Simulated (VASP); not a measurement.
Here is a VASP 6.6.1 calculation.

Contents of INCAR:

```
PREC = Accurate
ENCUT = 400
EDIFF = 1E-6
ISMEAR = 0
SIGMA = 0.03
LREAL = False
LASPH = True
NELM = 120
ALGO = Normal
ISIF = 2
LWAVE = False
LCHARG = False
LDIPOL = True
IDIPOL = 3
DIPOL = 0.5 0.5 0.289
GGA = PE
IVDW = 12
NBANDS = 12
GGA_COMPAT = False
NELMDL = -8
```

File KPOINTS:

```
Automatic mesh
0
Gamma
  12 12 1
```

File POSCAR:

```
As
1.0
    3.5708955359      0.0000000000      0.0000000000
   -1.7854477679      3.0924862483      0.0000000000
    0.0000000000      0.0000000000     26.6000000028
As
2
Direct
    0.3333333333      0.6666666667      0.2631908330
    0.6666666667      0.3333333333      0.3157565354
```

Potentials or basis: VASP PAW PBE potentials, release 64 (As).

Command:

```console
$ cat potpaw_PBE.64/As/POTCAR > POTCAR
$ mpirun -np 1 vasp_std > vasp.out
```

Q: Predict the largest force.

A: 0.090 eV/Å.

Q: Predict the dispersion energy per atom.

A: -0.212 eV.

Q: Predict the band gap on the k mesh.

A: 1.55 eV (least direct gap 2.04 eV).

Forces in eV/Å, atoms in the order of the input:
```
As   0.000  0.000 -0.090
As   0.000  0.000  0.090
```

Cost: the PBE+D3(BJ) single point behind this (2 atoms in its input) took 2 min (wall time) on one MPI rank of Intel Xeon (Emerald Rapids). The host was shared, so the time is rough.
